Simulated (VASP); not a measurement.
# NbC2 (P6_3/mmc) in VASP: further runs

NbC2 is run at these levels: PBE; tasks: single point.

Everything below comes from runs of VASP 6.6.1. Logs are shortened: lines on timing, memory, paths and dates and some standing lists are left out, and cuts for length are marked.

**1. The cell of the first run**

It takes space group P6_3/mmc (No. 194, hexagonal). The conventional cell has a = 2.733 Å, b = 2.733 Å, c = 10.627 Å, α = 90.00°, β = 90.00°, γ = 120.00°. Within 2.8 Å of Nb (site symmetry -6m2) lie 6 C at 2.08 Å and 6 Nb at 2.73 Å. C (site symmetry 3m) has 3 Nb at 2.08 Å and 7 C at 2.70 to 2.73 Å within 2.8 Å.

The cell was generated, and may not be a known phase.

**2. Single point, PBE**

File INCAR:

```
  PREC = Accurate
  ENCUT = 520
  EDIFF = 1E-6
  ISMEAR = 0
  SIGMA = 0.1
  LREAL = False
  LASPH = True
  NELM = 80
  ALGO = Normal
  ISIF = 2
  LWAVE = False
  LCHARG = True
  GGA = PE
  LELF = True
  LVHAR = True
  NBANDS = 30
```

File KPOINTS:

```
Automatic mesh
0
Gamma
  6 6 2
```

File POSCAR:

```
NbC2
1.0
    2.7326104000      0.0000000000      0.0000000000
   -1.3663052000      2.3665100300      0.0000000000
    0.0000000000      0.0000000000     10.6269144000
Nb C
2 4
Direct
    0.3333333300      0.6666666700      0.2500000000
    0.6666666700      0.3333333300      0.7500000000
    0.3333333300      0.6666666700      0.6230000300
    0.6666666700      0.3333333300      0.1230000300
    0.3333333300      0.6666666700      0.8769999700
    0.6666666700      0.3333333300      0.3769999700
```

Potentials or basis: VASP PAW PBE potentials, release 64 (Nb_sv, C).

The run is started by

```bash
cat potpaw_PBE.64/Nb_sv/POTCAR potpaw_PBE.64/C/POTCAR > POTCAR
mpirun -np 1 vasp_std > vasp.out
```

OUTCAR:

```text
PREC = Accurate
   ENCUT = 520
   EDIFF = 1E-6
   ISMEAR = 0
   LREAL = False
   LASPH = True
   NELM = 80
   ISIF = 2
   GGA = PE

 ion  position               nearest neighbor table
   1  0.333  0.667  0.250-   4 2.08   6 2.08   4 2.08   6 2.08   4 2.08   6 2.08
   2  0.667  0.333  0.750-   3 2.08   5 2.08   3 2.08   5 2.08   3 2.08   5 2.08
   3  0.333  0.667  0.623-   2 2.08   2 2.08   2 2.08
   4  0.667  0.333  0.123-   1 2.08   1 2.08   1 2.08
   5  0.333  0.667  0.877-   2 2.08   2 2.08   2 2.08
   6  0.667  0.333  0.377-   1 2.08   1 2.08   1 2.08

  LATTYP: Found a hexagonal cell.
 ALAT       =     2.7326104000
 C/A-ratio  =     3.8889240852

  Lattice vectors:

 A1 = (   2.7326104000,   0.0000000000,   0.0000000000)
 A2 = (  -1.3663052000,   2.3665100300,   0.0000000000)
 A3 = (   0.0000000000,   0.0000000000,  10.6269144000)

Analysis of symmetry for initial positions (statically):
=====================================================================
 Subroutine PRICEL returns:
 Original cell was already a primitive cell.

 Routine SETGRP: Setting up the symmetry group for a
 hexagonal supercell.

 Subroutine GETGRP returns: Found 24 space group operations
 (whereof 12 operations were pure point group operations)
 out of a pool of 24 trial point group operations.

The static configuration has the point symmetry D_3d.
 The point group associated with its full space group is D_6h.

Analysis of symmetry for dynamics (positions and initial velocities):
=====================================================================
 Subroutine PRICEL returns:
 Original cell was already a primitive cell.

 Routine SETGRP: Setting up the symmetry group for a
 hexagonal supercell.

 Subroutine GETGRP returns: Found 24 space group operations
 (whereof 12 operations were pure point group operations)
 out of a pool of 24 trial point group operations.

The dynamic configuration has the point symmetry D_3d.
 The point group associated with its full space group is D_6h.

 Subroutine INISYM returns: Found 24 space group operations
 (whereof 12 operations are pure point group operations),
 and found     1 'primitive' translations

----------------------------------------------------------------------------------------

                                     Primitive cell

  volume of cell :      68.7216

  direct lattice vectors                    reciprocal lattice vectors
[... 87 lines left out ...]
   NSW    =      0    number of steps for IOM
   IBRION =     -1    ionic relax: 0-MD 1-quasi-New 2-CG
   NFREE  =      0    steps in history (QN), initial steepest desc. (CG)
   ISIF   =      2    stress and relaxation
   ISYM   =      2    0-nonsym 1-usesym 2-fastsym
   POTIM  = 0.5000    time-step for ionic-motion
   TEBEG  =    0.0;   TEEND  =   0.0 temperature during run
   PSTRESS=    0.0 pullay stress
   NELECT =      42.0000    total number of electrons
   NUPDOWN=      -1.0000    fix difference up-down
   EMIN   =  10.00;   EMAX   =-10.00  energy-range for DOS
   EFERMI =   0.00;   METHOD = LEGACY
   ISMEAR =     0;   SIGMA  =   0.10  broadening in eV -4-tet -1-fermi 0-gaus
   EFERMI_NEDOS =   21; number of points for ismear=-14 and -15
   IALGO  =     38    algorithm
   IMIX   =      4    mixing-type and parameters
     AMIX     =   0.40;   BMIX     =  1.00
     AMIX_MAG =   1.60;   BMIX_MAG =  1.00
  volume/ion in A,a.u.               =      11.45        77.29
  Fermi-wavevector in a.u.,A,eV,Ry     =   1.389292  2.625381 26.261041  1.930132
  Thomas-Fermi vector in A             =   2.513337
   LORBIT       =      0    0 simple, 1 ext, 2 COOP (PROOUT), +10 PAW based schemes
   GGA     = PE    functional components
   LHFCALC =     F    Hartree Fock is set to
   AEXX    =    0.0000 exact exchange contribution
   IVDW    =     0    specifies the selected vdW correction
   LEPSILON=     F    determine dielectric tensor
   LRPA    =     F    only Hartree local field effects (RPA)
 non-spin polarized calculation
 Gauss-broadening in eV      SIGMA  =   0.10
  energy-cutoff  :      520.00
  volume of cell :       68.72
 maximum number of plane-waves:      1866
   NGX = 11   NGY = 11   NGZ = 39

 number of electron      42.0000001 magnetization

 Free energy of the ion-electron system (eV)
  ---------------------------------------------------
  ext. energy  EPLUGINS =         0.00000000
  ---------------------------------------------------
  free energy    TOTEN  =       -42.21206811 eV

  energy without entropy =      -42.16520806  energy(sigma->0) =      -42.18863808

 E-fermi :   7.6068     XC(G=0): -11.7062

 val. band max:        7.5936456586   @ k =   0.3333   0.1667   0.5000
 cond. band min:       7.6247163478   @ k =   0.1667   0.1667   0.0000
 fundamental gap:      0.0310706892
 Fermi energy:         7.6067913534

 k-point     1 :       0.0000    0.0000    0.0000
  band No.  band energies     occupation
      1     -46.5796      2.00000
      2     -46.5795      2.00000
      3     -22.9633      2.00000
      4     -22.9609      2.00000
      5     -21.7415      2.00000
      6     -21.7415      2.00000
[... 451 lines left out ...]
     29      15.0698      0.00000
     30      15.0707      0.00000

------------------------ aborting loop because EDIFF is reached ----------------------------------------

  FORCE on cell =-STRESS in cart. coord.  units (eV):
  Direction    XX          YY          ZZ          XY          YZ          ZX
  --------------------------------------------------------------------------------------
  -------------------------------------------------------------------------------------
  Total       28.0536414     28.0536415      2.7339764      0.0000000     -0.0000000      0.0000000
  in kB      654.0434109    654.0434137     63.7400062      0.0000000     -0.0000000      0.0000000
  external PRESSURE =     457.2756103 kB  Pullay stress =       0.0000000 kB

 VOLUME and BASIS-vectors are now :
 -----------------------------------------------------------------------------
  energy-cutoff  :      520.00
  volume of cell :       68.72
      direct lattice vectors                 reciprocal lattice vectors
     2.732610400  0.000000000  0.000000000     0.365950448  0.211281589  0.000000000
    -1.366305200  2.366510030  0.000000000     0.000000000  0.422563178  0.000000000
     0.000000000  0.000000000 10.626914400     0.000000000  0.000000000  0.094100692

 POSITION                                       TOTAL-FORCE (eV/Angst)
 -----------------------------------------------------------------------------------
     -0.00000      1.57767      2.65673         0.000000      0.000000     -0.000000
      1.36631      0.78884      7.97019         0.000000      0.000000     -0.000000
     -0.00000      1.57767      6.62057        -0.000000     -0.000000     -0.731560
      1.36631      0.78884      1.30711        -0.000000     -0.000000     -0.731560
     -0.00000      1.57767      9.31980        -0.000000      0.000000      0.731560
      1.36631      0.78884      4.00635        -0.000000      0.000000      0.731560
 -----------------------------------------------------------------------------------
    total drift:                               -0.000010      0.000006     -0.000000

  FREE ENERGIE OF THE ION-ELECTRON SYSTEM (eV)
  ---------------------------------------------------
  free  energy   TOTEN  =       -42.2120681092 eV

  energy  without entropy=      -42.1652080550  energy(sigma->0) =      -42.18863808
```

stdout:

```text
POSCAR found type information on POSCAR NbC
 POSCAR found :  2 types and       6 ions
 scaLAPACK will be used
 LDA part: xc-table for (Slater+PW92), standard interpolation
 POSCAR, INCAR and KPOINTS ok, starting setup
 FFT: planning ... GRIDC
 FFT: planning ... GRID_SOFT
 FFT: planning ... GRID
 WAVECAR not read
 entering main loop
```

Run time: 15 s. Hardware: 1 thread of Intel Xeon 6975P-C (Granite Rapids), shared host; peak memory 0.18 GiB.

Results:

* Free energy: -42.2121 eV
* Pressure: 45.7 GPa
* Largest force: 0.732 eV/Å
* Band gap on the k mesh: zero (bands 21 and 22 overlap by 1.48 eV)

Forces in eV/Å, atoms in the order of the input:
```
Nb   0.000  0.000  0.000
Nb   0.000  0.000  0.000
C    0.000  0.000 -0.732
C    0.000  0.000 -0.732
C    0.000  0.000  0.732
C    0.000  0.000  0.732
```

Levels at points of the mesh, in eV from the Fermi level:
```csv
k point,band 18,band 19,band 20,band 21,band 22,band 23
"(0.00, 0.00, 0.00)",-1.85,-1.20,0.46,0.46,0.53,0.53
"(0.50, 0.00, 0.00)",-2.73,-2.05,-1.93,-0.03,0.24,1.28
"(0.00, 0.00, 0.50)",-1.86,-0.26,-0.26,0.49,0.49,0.49
"(0.50, 0.00, 0.50)",-2.77,-1.99,-1.99,0.10,0.10,1.42
```

Caveat: the k points lie up to 0.44 Å⁻¹ apart, too coarse for converged energies and pressures of a metal.

**3. Single point, PBE**

This run uses another cell than the first one, of 11.99 Å³/atom.

File INCAR:

```
SYSTEM = NbC2
PREC     = Accurate       ! precision mode
ENCUT    = 520            ! plane-wave cutoff, eV
EDIFF    = 1E-7           ! SCF threshold, eV
ISMEAR   = 0              ! smearing method
SIGMA    = 0.1            ! smearing width, eV
LREAL    = .FALSE.        ! projectors in reciprocal space
LASPH    = .TRUE.         ! aspherical terms in the spheres
NELM     = 80             ! most SCF steps
ALGO     = Normal         ! electronic algorithm
ISIF     = 2              ! what is computed and relaxed
LWAVE    = .FALSE.        ! write WAVECAR
LCHARG   = .FALSE.        ! write CHGCAR
GGA      = PE             ! functional
NBANDS   = 30             ! bands
```

File KPOINTS:

```
Automatic mesh
0
G
  6 6 2
  0 0 0
```

File POSCAR:

```
NbC2
1.0
    3.8035315789      0.0000000000      0.0000000000
   -1.9017657894      3.2939549714      0.0000000000
    0.0000000000      0.0000000000      5.7413489263
Nb C
2 4
Direct
    0.3333333333      0.6666666667      0.2500000000
    0.6666666667      0.3333333333      0.7500000000
    0.3333333333      0.6666666667      0.6330000044
    0.6666666667      0.3333333333      0.1330000044
    0.3333333333      0.6666666667      0.8669999956
    0.6666666667      0.3333333333      0.3669999956
```

Potentials or basis: VASP PAW PBE potentials, release 64 (Nb_sv, C).

The run is started by

```bash
cat potpaw_PBE.64/Nb_sv/POTCAR potpaw_PBE.64/C/POTCAR > POTCAR
mpirun -np 1 vasp_std > vasp.out
```

Run time: 16 s. Hardware: 1 thread of Intel Xeon 6975P-C (Granite Rapids), shared host; peak memory 0.19 GiB.

Results (log left out):

- Free energy: -53.9457 eV
- Pressure: 0.2 GPa
- Largest force: 0.101 eV/Å
- Band gap on the k mesh: zero (bands 21 and 22 overlap by 1.87 eV)

Forces on the atoms (eV/Å):
```
Nb   0.000  0.000  0.000
Nb   0.000  0.000  0.000
C    0.000  0.000 -0.101
C    0.000  0.000 -0.101
C    0.000  0.000  0.101
C    0.000  0.000  0.101
```

Stress tensor (GPa, compression positive):
```
0.15 0.00 0.00
0.00 0.15 0.00
0.00 0.00 0.30
```

Levels at points of the mesh, in eV from the Fermi level:
| k point | band 17 | band 18 | band 19 | band 20 | band 21 | band 22 | band 23 | band 24 | band 25 | band 26 |
| --- | --- | --- | --- | --- | --- | --- | --- | --- | --- | --- |
| (0.00, 0.00, 0.00) | -4.29 | -3.18 | -2.74 | -2.74 | 0.74 | 0.99 | 0.99 | 3.34 | 3.34 | 3.50 |
| (0.50, 0.00, 0.00) | -4.41 | -3.95 | -3.71 | -1.09 | -0.19 | 0.59 | 0.97 | 1.23 | 1.96 | 2.21 |
| (0.00, 0.00, 0.50) | -2.35 | -2.35 | -0.74 | -0.74 | -0.74 | -0.74 | 1.92 | 1.92 | 3.78 | 3.78 |
| (0.50, 0.00, 0.50) | -3.56 | -3.56 | -1.12 | -1.12 | -0.08 | -0.08 | 0.50 | 0.50 | 1.93 | 1.93 |

Caveat: the k points lie up to 0.55 Å⁻¹ apart, too coarse for converged energies and pressures of a metal.

The gap in the log of VASP goes by the Fermi energy; the results here count the filled bands.